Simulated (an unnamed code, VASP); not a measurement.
# One calculation of C, two programs

```xyz
2
Lattice="2.2190 0.0000 0.0000 -1.1095 1.9217 0.0000 0.0000 0.0000 28.0000" Properties=species:S:1:pos:R:3 pbc="T T T"
C     0.0000    1.2811   14.3570
C     1.1095    0.6406   13.6430
```

Alike in both runs: task single point; functional PBE; dispersion D3(BJ); k mesh 21 × 21 × 1; occupations gaussian, width 0.1 eV; no spin polarisation.

```csv
,VASP,unnamed code
version,VASP 6.6.1,unnamed code
potentials or method,"VASP PAW PBE potentials, release 64 (C)","scalar-relativistic, plane waves, PAW"
plane-wave cutoff (eV),520,420
valence electrons in the cell,8,8
```

```csv
,VASP,unnamed code,unnamed code less VASP
gap on the k mesh at the Fermi level (eV),none,none,-
rms of the force components (eV/Å),4.703,4.727,+0.0238
```

Atom by atom the forces differ by 0.024 eV/Å (rms over components). A gap of «none» marks a metal or a gap that the smearing closes. The unnamed code's warnings: xc potential rough in thin density.

How long it took:

|  | VASP | unnamed code |
| --- | --- | --- |
| wall time | not given | 6.3 s |
| run on | 1 core | 1 thread |
| processor | AMD EPYC (Zen 3) | Arm Neoverse V1 |
| launch command | `mpirun -np 1 vasp_std > vasp.out` | `dft run input.yaml --threads 1 --pin off --max-ram 3072MiB --backend cpu --events-out ev --progress --plain --runs-dir out` |

Each time is that of a single run on a host shared with other jobs, which can slow it. A time includes anything else that the run computed. The unnamed code was a development build.
